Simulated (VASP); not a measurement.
A run of VASP 6.6.1:

INCAR

```
  PREC = Accurate
  ENCUT = 600
  EDIFF = 1E-6
  ISMEAR = 1
  SIGMA = 0.15
  LREAL = F
  LASPH = T
  NELM = 200
  ALGO = Normal
  ISIF = 2
  LWAVE = F
  LCHARG = T
  ISPIN = 2
  MAGMOM = 0.8 0.04
  LORBIT = 11
  NUPDOWN = 0.8
  LMAXMIX = 4
  GGA = PS
  LELF = T
  LVHAR = T
  NBANDS = 20
  GGA_COMPAT = F
```

The input KPOINTS:

```
Automatic mesh
0
Gamma
  9 9 9
```

File POSCAR:

```
MnO
1.0
    3.1437970000      0.0000000000      0.0000000000
    1.5718985000      2.7226080663      0.0000000000
    1.5718985000      0.9075360221      2.5668995016
Mn O
1 1
Direct
    0.0000000000      0.0000000000      0.0000000000
    0.5000000000      0.5000000000      0.5000000000
```

Potentials or basis: VASP PAW PBE potentials, release 64 (Mn_pv, O).

Run with:

```console
$ cat potpaw_PBE.64/Mn_pv/POTCAR potpaw_PBE.64/O/POTCAR > POTCAR
$ mpirun -np 1 vasp_std > vasp.out
```

Hardware: 1 thread of Intel Xeon 8481C, with other jobs on the host.

Task: How long does it take, and how much memory?

Result: It took 58 s on 1 thread of Intel Xeon 8481C, with other jobs on the host, peak memory 0.19 GiB. Counts: scf iterations 18, k points 35.
